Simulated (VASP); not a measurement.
Wanted: the native input for a VASP 6.6.1 run.

```
Task                   : relaxation of the atoms
Functional             : PBE
Dispersion             : D3(BJ)
Potentials or basis    : VASP PAW PBE potentials, release 64 (C, H)
Cutoff                 : 520 eV
k mesh                 : 1 × 1 × 1
Occupations            : fermi-dirac, width 0.02 eV
Spin                   : no spin polarisation
Dipole correction      : no
Further INCAR settings : ALGO = Normal; EDIFF = 1e-07; IBRION = 2; EDIFFG = -0.3; NSW = 35
```

The structure of H4C lies in POSCAR:

```
H4C
1.0
    7.8912360000      0.0000000000      0.0000000000
    0.0000000000      7.8912360000      0.0000000000
    0.0000000000      0.0000000000      7.8912360000
C H
6 24
Direct
    0.2387854000      0.3448524000      0.5434918000
    0.1712652000      0.7785443000      0.9560121000
    0.7969218000      0.9786541000      0.9238565000
    0.0787390000      0.3477595000      0.0443215000
    0.7955605000      0.6690918000      0.6683590000
    0.8740806000      0.9483920000      0.3739045000
    0.3250867000      0.4076272000      0.6311216000
    0.1875722000      0.2311719000      0.6028343000
    0.3070817000      0.3100400000      0.4286385000
    0.1354010000      0.4305706000      0.5113729000
    0.0455420000      0.7948106000      1.0107537000
    0.2206647000      0.6542389000      0.9902967000
    0.2556013000      0.8765570000      1.0044733000
    0.1632527000      0.7885706000      0.8185244000
    0.8723108000      1.0557008000      1.0101577000
    0.6906309000      0.9233139000      0.9924660000
    0.8754788000      0.8778311000      0.8715965000
    0.7492670000      1.0577706000      0.8212058000
    0.0366919000      0.2428057000     -0.0349521000
    0.1411830000      0.4426254000     -0.0342201000
    0.1674046000      0.3010459000      0.1393152000
   -0.0303234000      0.4045611000      0.1071429000
    0.7459287000      0.7964718000      0.6878162000
    0.7213418000      0.6051409000      0.5710480000
    0.7875495000      0.5980300000      0.7864844000
    0.9274222000      0.6767245000      0.6280873000
    0.7923021000      0.9000716000      0.2736799000
    0.8883421000      0.8522809000      0.4720210000
    0.8176919000      1.0619660000      0.4285748000
    0.9979863000      0.9792494000      0.3213425000
```

One way to write it, as run:

INCAR

```
  ALGO = Normal
  EDIFF = 1E-7
  EDIFFG = -0.3
  ENCUT = 520
  GGA = PE
  GGA_COMPAT = F
  IBRION = 2
  ISIF = 2
  ISMEAR = -1
  IVDW = 12
  LASPH = T
  LCHARG = F
  LREAL = F
  LWAVE = F
  NELM = 120
  NELMIN = 4
  NSW = 35
  PREC = Accurate
  SIGMA = 0.02
```

KPOINTS

```
k-points
0
Gamma
  1 1 1
```

Potentials or basis: VASP PAW PBE potentials, release 64 (C, H).

Launch:

```console
$ cat potpaw_PBE.64/C/POTCAR potpaw_PBE.64/H/POTCAR > POTCAR
$ mpirun -np 1 vasp_gam > vasp.out
```

It gave:

```yaml
Energy_gained_by_relaxing: 1.4 meV/atom
Ionic_steps: 4
Pressure_after_relaxing: 0.3 GPa
Largest_force_after_relaxing: 0.275 eV/Å
Band_gap_on_the_k_mesh: 6.82 eV
Dispersion_energy_per_atom: -0.022 eV
```

Caveat: the k points lie up to 0.80 Å⁻¹ apart; the relaxation stopped at a loose force limit of 0.3 eV/Å, so its end isn't a converged minimum.

Wall time 80 s on 1 thread of AMD EPYC 9R45 96-Core Processor (Zen 5), with other jobs on the host, peak memory 0.47 GiB.
